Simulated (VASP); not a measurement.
# BiB15P16 (a cell with a defect) in VASP: single point with PBEsol

Aim: the single point of BiB15P16 (a cell with a defect) with PBEsol.

Program: VASP 6.6.1. These are calculated values, not measurements. Logs are shortened: lines on timing, memory, paths and dates and some standing lists are left out, and cuts for length are marked.

## Step 1: The cell of the first run

The cell holds a defect, 64 atoms: a = 9.040 Å, b = 9.040 Å, c = 9.040 Å, α = 90.00°, β = 90.00°, γ = 90.00°.

## Step 2: Single point, PBEsol, collinear spin

INCAR reads:

```
SYSTEM = BiB15P16
PREC = Accurate ; ENCUT = 420
EDIFF = 1E-6 ; ISMEAR = -1
SIGMA = 0.05 ; LREAL = Auto
LASPH = .True. ; NELM = 200
ALGO = Normal ; ISIF = 2
LWAVE = .False. ; LCHARG = .False.
ISPIN = 2 ; MAGMOM = 0 0 0 0 0 0 0 0 0 0 0 0 0 0 0 0 0 0 0 0 0 0 0 0 0 0 0 0 0 0 0.2 0.2 0 0 0 0.2 0 0 0 0.2 0 0.2 0 0 0 0.2 0 0 0 0 0.2 0 0 0 0.2 0 0.2 0 0 0 0.2 0 0 0
LORBIT = 11 ; GGA = PS
ISYM = 0 ; NBANDS = 182
GGA_COMPAT = .False.
```

KPOINTS reads:

```
Automatic mesh
0
Gamma
  1 1 1
  0.25 0.25 0.25
```

POSCAR reads:

```
BiB15P16
1.0
    9.0403780000      0.0000000000      0.0000000000
    0.0000000000      9.0403780000      0.0000000000
    0.0000000000      0.0000000000      9.0403780000
B Bi P
30 2 32
Direct
    0.0013240000      0.0012700000      0.9976860000
    0.9995290000      0.9985920000      0.5006300000
    0.9988590000      0.4998630000      0.0017890000
    0.5012760000      0.9976570000      0.0012950000
    0.4987300000      0.0017010000      0.4999800000
    0.4994220000      0.5005540000      0.9987830000
    0.2512020000      0.2486750000      0.0020430000
    0.2508210000      0.2350280000      0.5009040000
    0.2509240000      0.7501420000      0.0006570000
    0.2500870000      0.7611940000      0.4990390000
    0.7511250000      0.2502820000      0.0008550000
    0.7522570000      0.2381960000      0.5001300000
    0.7514050000      0.7517830000      0.9968500000
    0.7472750000      0.7646370000      0.4992650000
    0.2510650000      0.0009210000      0.2503060000
    0.2513860000      0.9967100000      0.7518610000
    0.2522900000      0.5000070000      0.2384040000
    0.2473070000      0.4991100000      0.7647490000
    0.7512120000      0.0018140000      0.2488000000
    0.7509950000      0.0006550000      0.7501570000
    0.7509610000      0.5007890000      0.2352170000
    0.7500070000      0.4989080000      0.7613740000
    0.0024440000      0.2447860000      0.2458060000
    0.0022940000      0.2423520000      0.7584310000
    0.0032610000      0.7595840000      0.2409740000
    0.0015470000      0.7535470000      0.7541200000
    0.5025340000      0.2456090000      0.2447650000
    0.5031790000      0.2409850000      0.7596010000
    0.5021510000      0.7585520000      0.2422800000
    0.5015950000      0.7541440000      0.7537380000
    0.9802160000      0.5105120000      0.4806460000
    0.4803860000      0.4805920000      0.5104650000
    0.1263370000      0.1218810000      0.1233720000
    0.1220800000      0.1178380000      0.6270670000
    0.1234390000      0.6244730000      0.1220360000
    0.1493040000      0.6446560000      0.6465570000
    0.6263530000      0.1232740000      0.1218670000
    0.6232510000      0.1220620000      0.6246260000
    0.6221270000      0.6269430000      0.1181130000
    0.6492320000      0.6464430000      0.6447030000
    0.3801070000      0.3760420000      0.1222120000
    0.3243410000      0.3209960000      0.6813720000
    0.3763450000      0.8788710000      0.1228330000
    0.3792380000      0.8779670000      0.6246590000
    0.8802620000      0.3760110000      0.1236520000
    0.8535310000      0.3470830000      0.6536720000
    0.8766250000      0.8804260000      0.1201740000
    0.8782970000      0.8779400000      0.6258460000
    0.3802320000      0.1235670000      0.3760990000
    0.3765260000      0.1200720000      0.8804800000
    0.3535990000      0.6536940000      0.3470620000
    0.3783220000      0.6258150000      0.8780500000
    0.8799970000      0.1220980000      0.3761960000
    0.8764460000      0.1228000000      0.8788100000
    0.8243570000      0.6814530000      0.3209800000
    0.8791850000      0.6245320000      0.8780790000
    0.1551190000      0.3497100000      0.3538830000
    0.1218910000      0.3743930000      0.8824860000
    0.1232000000      0.8795490000      0.3757630000
    0.1262560000      0.8767600000      0.8783020000
    0.6552040000      0.3537670000      0.3497880000
    0.6230450000      0.3757300000      0.8795640000
    0.6218370000      0.8823340000      0.3745630000
    0.6262640000      0.8782630000      0.8768720000
```

Potentials or basis: VASP PAW PBE potentials, release 64 (B, Bi_d, P).

Command:

```
$ cat potpaw_PBE.64/B/POTCAR potpaw_PBE.64/Bi_d/POTCAR potpaw_PBE.64/P/POTCAR > POTCAR
$ mpirun -np 1 vasp_std > vasp.out
```

OUTCAR:

```text
SYSTEM = BiB15P16
   PREC = Accurate
   ENCUT = 420
   EDIFF = 1E-6
   ISMEAR = -1
   LREAL = Auto
   LASPH = .True.
   NELM = 200
   ISIF = 2
   ISPIN = 2
   LORBIT = 11
   GGA = PS
   ISYM = 0

 ion  position               nearest neighbor table
   1  0.001  0.001  0.998-  54 1.91  47 1.92  60 1.93  33 1.94
   2  1.000  0.999  0.501-  48 1.92  53 1.92  59 1.92  34 1.92
   3  0.999  0.500  0.002-  45 1.90  58 1.92  56 1.92  35 1.93
   4  0.501  0.998  0.001-  43 1.91  50 1.92  64 1.93  37 1.94
   5  0.499  0.002  0.500-  49 1.90  63 1.92  44 1.92  38 1.93
   6  0.499  0.501  0.999-  52 1.92  41 1.92  62 1.92  39 1.92
   7  0.251  0.249  0.002-  33 1.95  58 1.96  50 1.96  41 1.97
   8  0.251  0.235  0.501-  57 1.89  49 1.91  42 1.93  34 1.94  32 3.04
   9  0.251  0.750  0.001-  60 1.95  52 1.95  35 1.96  43 1.96
  10  0.250  0.761  0.499-  59 1.92  51 1.93  36 1.93  44 1.94
  11  0.751  0.250  0.001-  37 1.95  54 1.96  62 1.96  45 1.97
  12  0.752  0.238  0.500-  53 1.92  61 1.93  38 1.93  46 1.93
  13  0.751  0.752  0.997-  64 1.94  56 1.95  39 1.96  47 1.97
  14  0.747  0.765  0.499-  55 1.91  40 1.91  63 1.92  48 1.94
  15  0.251  0.001  0.250-  33 1.95  59 1.96  43 1.96  49 1.97
  16  0.251  0.997  0.752-  60 1.94  44 1.95  34 1.96  50 1.97
  17  0.252  0.500  0.238-  41 1.92  57 1.93  35 1.93  51 1.93
[... 33 lines left out ...]
  51  0.354  0.654  0.347-  29 1.90  10 1.93  17 1.93  32 2.44  43 2.88  35 2.92  59 2.93
  52  0.378  0.626  0.878-   6 1.92  18 1.94   9 1.95  30 1.96  36 2.95
  53  0.880  0.122  0.376-   2 1.92  12 1.92  23 1.96  19 1.97  61 2.93
  54  0.876  0.123  0.879-   1 1.91  24 1.91  11 1.96  20 1.96  46 2.88
  55  0.824  0.681  0.321-  25 1.91  14 1.91  21 1.93  31 2.54  47 2.60  63 2.62  39 2.64
  56  0.879  0.625  0.878-   3 1.92  22 1.94  13 1.95  26 1.96
  57  0.155  0.350  0.354-   8 1.89  17 1.93  23 1.94  31 2.43  49 2.89  41 2.93  33 2.94
  58  0.122  0.374  0.882-   3 1.92  18 1.92   7 1.96  24 1.96  42 2.62
  59  0.123  0.880  0.376-   2 1.92  10 1.92  15 1.96  25 1.96  51 2.93
  60  0.126  0.877  0.878-   1 1.93  16 1.94  26 1.94   9 1.95
  61  0.655  0.354  0.350-  21 1.89  12 1.93  27 1.94  32 2.43  45 2.89  53 2.93  37 2.94
  62  0.623  0.376  0.880-   6 1.92  22 1.92  11 1.96  28 1.96  46 2.93
  63  0.622  0.882  0.375-   5 1.92  14 1.92  19 1.96  29 1.96  55 2.62
  64  0.626  0.878  0.877-   4 1.93  13 1.94  30 1.94  20 1.95

IMPORTANT INFORMATION: All symmetrisations will be switched off!
NOSYMM: (Re-)initialisation of all symmetry stuff for point group C_1.

----------------------------------------------------------------------------------------

                                     Primitive cell

  volume of cell :     738.8559

  direct lattice vectors                    reciprocal lattice vectors
     9.040378000  0.000000000  0.000000000     0.110614844  0.000000000  0.000000000
     0.000000000  9.040378000  0.000000000     0.000000000  0.110614844  0.000000000
     0.000000000  0.000000000  9.040378000     0.000000000  0.000000000  0.110614844

  length of vectors
     9.040378000  9.040378000  9.040378000     0.110614844  0.110614844  0.110614844

  position of ions in fractional coordinates (direct lattice)
     0.001324000  0.001270000  0.997686000
     0.999529000  0.998592000  0.500630000
     0.998859000  0.499863000  0.001789000
     0.501276000  0.997657000  0.001295000
     0.498730000  0.001701000  0.499980000
     0.499422000  0.500554000  0.998783000
[... 56 lines left out ...]
     0.621837000  0.882334000  0.374563000
     0.626264000  0.878263000  0.876872000

  ion indices of the primitive-cell ions
   primitive index   ion index
                 1           1
                 2           2
                 3           3
                 4           4
                 5           5
                 6           6
[... 56 lines left out ...]
                63          63
                64          64

----------------------------------------------------------------------------------------

 KPOINTS: Automatic mesh

Automatic generation of k-mesh.
 Grid dimensions read from file:
 generate k-points for:    1    1    1

 Generating k-lattice:

  Cartesian coordinates                     Fractional coordinates (reciprocal lattice)
     0.110614844  0.000000000  0.000000000     1.000000000  0.000000000  0.000000000
[... 42 lines left out ...]
   IBRION =     -1    ionic relax: 0-MD 1-quasi-New 2-CG
   NFREE  =      0    steps in history (QN), initial steepest desc. (CG)
   ISIF   =      2    stress and relaxation
   ISYM   =      0    0-nonsym 1-usesym 2-fastsym
   POTIM  = 0.5000    time-step for ionic-motion
   TEBEG  =    0.0;   TEEND  =   0.0 temperature during run
   PSTRESS=    0.0 pullay stress
   NELECT =     280.0000    total number of electrons
   NUPDOWN=      -1.0000    fix difference up-down
   EMIN   =  10.00;   EMAX   =-10.00  energy-range for DOS
   EFERMI =   0.00;   METHOD = LEGACY
   ISMEAR =    -1;   SIGMA  =   0.05  broadening in eV -4-tet -1-fermi 0-gaus
   EFERMI_NEDOS =   21; number of points for ismear=-14 and -15
   IALGO  =     38    algorithm
   IMIX   =      4    mixing-type and parameters
     AMIX     =   0.40;   BMIX     =  1.00
     AMIX_MAG =   1.60;   BMIX_MAG =  1.00
  volume/ion in A,a.u.               =      11.54        77.91
  Fermi-wavevector in a.u.,A,eV,Ry     =   1.184698  2.238754 19.095898  1.403509
  Thomas-Fermi vector in A             =   2.320907
   LORBIT       =     11    0 simple, 1 ext, 2 COOP (PROOUT), +10 PAW based schemes
   GGA     = PS    functional components
   LHFCALC =     F    Hartree Fock is set to
   AEXX    =    0.0000 exact exchange contribution
   IVDW    =     0    specifies the selected vdW correction
   LEPSILON=     F    determine dielectric tensor
   LRPA    =     F    only Hartree local field effects (RPA)
 spin polarized calculation
  energy-cutoff  :      420.00
  volume of cell :      738.86
 maximum number of plane-waves:     14441
   NGX = 31   NGY = 31   NGZ = 31

 number of electron     279.9999979 magnetization      -0.0069761

 number of electron     279.9999979 magnetization       0.0000300

 Free energy of the ion-electron system (eV)
  ---------------------------------------------------
  ext. energy  EPLUGINS =         0.00000000
  ---------------------------------------------------
  free energy    TOTEN  =      -417.06953781 eV

  energy without entropy =     -417.01622490  energy(sigma->0) =     -417.04288136

 E-fermi :   9.5091     XC(G=0): -11.3182

 val. band max:        9.4157333417   @ k =  -0.2500  -0.2500   0.2500
 cond. band min:       9.6221939743   @ k =  -0.2500   0.2500   0.2500
 fundamental gap:      0.2064606326
 Fermi energy:         9.5091327717

 spin component 1

 k-point     1 :       0.2500    0.2500    0.2500
  band No.  band energies     occupation
      1     -14.4631      1.00000
      2     -14.4604      1.00000
      3     -14.4548      1.00000
      4     -14.4514      1.00000
      5     -14.3923      1.00000
      6     -14.3885      1.00000
[... 609 lines left out ...]
    151      11.0367      0.00000
    152      11.1002      0.00000
 Fermi energy:         9.5091327717

 spin component 2

 k-point     1 :       0.2500    0.2500    0.2500
  band No.  band energies     occupation
      1     -14.4631      1.00000
      2     -14.4604      1.00000
      3     -14.4548      1.00000
      4     -14.4513      1.00000
      5     -14.3923      1.00000
      6     -14.3884      1.00000
[... 609 lines left out ...]
    151      11.0367      0.00000
    152      11.1002      0.00000
 [bands above 152 left out]

------------------------ aborting loop because EDIFF is reached ----------------------------------------

  FORCE on cell =-STRESS in cart. coord.  units (eV):
  Direction    XX          YY          ZZ          XY          YZ          ZX
  --------------------------------------------------------------------------------------
  -------------------------------------------------------------------------------------
  Total       51.1561644     51.6739277     51.6780103     -2.9497318     -9.1740339     -2.9778374
  in kB      110.9299423    112.0526899    112.0615428     -6.3963666    -19.8934981     -6.4573124
  external PRESSURE =     111.6813917 kB  Pullay stress =       0.0000000 kB

 VOLUME and BASIS-vectors are now :
 -----------------------------------------------------------------------------
  energy-cutoff  :      420.00
  volume of cell :      738.86
      direct lattice vectors                 reciprocal lattice vectors
     9.040378000  0.000000000  0.000000000     0.110614844  0.000000000  0.000000000
     0.000000000  9.040378000  0.000000000     0.000000000  0.110614844  0.000000000
     0.000000000  0.000000000  9.040378000     0.000000000  0.000000000  0.110614844

 POSITION                                       TOTAL-FORCE (eV/Angst)
 -----------------------------------------------------------------------------------
      0.01197      0.01148      9.01946         0.154149      0.049804      0.190529
      9.03612      9.02765      4.52588        -0.013437     -0.031101      0.025058
      9.03006      4.51895      0.01617         0.170328      0.136444     -0.001385
      4.53172      9.01920      0.01171         0.155468      0.189341      0.049088
      4.50871      0.01538      4.52001         0.186976      0.000748      0.135663
      4.51496      4.52520      9.02938         0.009369      0.033738     -0.037784
[... 56 lines left out ...]
      5.62164      7.97663      3.38619        -0.146214      0.014332     -0.056675
      5.66166      7.93983      7.92725        -0.124381     -0.086050     -0.117970
 -----------------------------------------------------------------------------------
    total drift:                               -0.001653     -0.002086     -0.005632

  FREE ENERGIE OF THE ION-ELECTRON SYSTEM (eV)
  ---------------------------------------------------
  free  energy   TOTEN  =      -417.0695378088 eV

  energy  without entropy=     -417.0162249021  energy(sigma->0) =     -417.04288136

 total charge

# of ion       s       p       d       tot
------------------------------------------
    1        0.688   1.349   0.000   2.036
    2        0.690   1.355   0.000   2.044
    3        0.690   1.357   0.000   2.047
    4        0.688   1.349   0.000   2.037
    5        0.690   1.357   0.000   2.048
    6        0.690   1.354   0.000   2.044
[... 56 lines left out ...]
   63        0.996   1.566   0.000   2.562
   64        0.992   1.585   0.000   2.577
--------------------------------------------------
tot         55.357  93.222  20.003 168.582

 magnetization (x)

# of ion       s       p       d       tot
------------------------------------------
    1       -0.000  -0.000   0.000  -0.000
    2       -0.000  -0.000   0.000  -0.000
    3       -0.000   0.000   0.000  -0.000
    4       -0.000  -0.000   0.000  -0.000
    5       -0.000   0.000   0.000  -0.000
    6       -0.000   0.000   0.000  -0.000
[... 56 lines left out ...]
   63       -0.000  -0.000   0.000  -0.000
   64       -0.000  -0.000   0.000  -0.000
--------------------------------------------------
tot          0.000  -0.000  -0.000  -0.000
```

Wall time 51 min (1 thread of Intel Xeon 8259CL, shared host); peak memory 0.96 GiB.

Results:

```yaml
Free_energy: -417.0695 eV
Pressure: 11.2 GPa
Largest_force: 0.409 eV/Å
Band_gap_on_the_k_mesh: 0.21 eV
Net_moment: 0.00 μB per cell
Valence_electrons_inside_the_program's_atomic_spheres: B 2.04, 2.05, 1.95, 2.02, 1.99, 2.00, 2.01, 1.96, 1.98 (each value once); Bi 13.19; P 2.58, 2.56, 2.57, 2.60, 2.61 (each value once)
```

Forces in eV/Å, atoms in the order of the input:
```
B    0.154  0.050  0.191
B   -0.013 -0.031  0.025
B    0.170  0.136 -0.001
B    0.155  0.189  0.049
B    0.187  0.001  0.136
B    0.009  0.034 -0.038
B    0.083  0.058  0.158
B   -0.146 -0.064  0.366
B    0.072  0.085  0.039
B    0.168  0.024  0.083
B    0.146  0.076  0.046
B   -0.040  0.066  0.204
B    0.043  0.001  0.110
B    0.167  0.021  0.257
B    0.156  0.039  0.082
B    0.046  0.109  0.002
B   -0.030  0.201  0.049
B    0.165  0.272  0.023
B    0.075  0.175  0.052
B    0.055  0.034  0.090
B   -0.153  0.373 -0.068
B    0.168  0.095  0.008
B    0.142  0.008  0.034
B    0.149  0.087 -0.054
B    0.268 -0.051  0.138
B    0.053  0.130  0.133
B    0.140  0.046  0.028
B    0.253  0.132 -0.039
B    0.172 -0.070  0.103
B    0.053  0.116  0.117
Bi   0.144  0.355  0.116
Bi   0.113  0.116  0.351
P   -0.124 -0.017 -0.164
P    0.030  0.060 -0.123
P   -0.177 -0.048 -0.054
P   -0.042 -0.124  0.002
P   -0.105 -0.172 -0.013
P   -0.156 -0.075 -0.059
P    0.020 -0.114  0.035
P   -0.032  0.008 -0.100
P   -0.022 -0.109 -0.097
P   -0.093 -0.091 -0.185
P   -0.240 -0.034 -0.119
P   -0.081 -0.090 -0.089
P   -0.074 -0.217 -0.162
P   -0.043 -0.043 -0.034
P   -0.115  0.015 -0.170
P   -0.063 -0.120 -0.160
P   -0.074 -0.155 -0.223
P   -0.107 -0.156  0.011
P   -0.051 -0.051 -0.025
P   -0.068 -0.163 -0.121
P    0.002 -0.108 -0.115
P   -0.239 -0.106 -0.034
P   -0.100 -0.187 -0.086
P   -0.069 -0.089 -0.090
P   -0.157 -0.101 -0.131
P   -0.141 -0.047  0.000
P   -0.125 -0.060 -0.073
P   -0.140 -0.119 -0.089
P   -0.155 -0.148 -0.107
P   -0.115 -0.079 -0.040
P   -0.146  0.014 -0.057
P   -0.124 -0.086 -0.118
```

Stress tensor (GPa, compression positive):
```
11.09 -0.64 -0.65
-0.64 11.21 -1.99
-0.65 -1.99 11.21
```

Caveat: the PAW data sets were made with another functional, which shifts forces and pressure a little; spin-orbit coupling is left out, which moves the levels of the heavy elements.
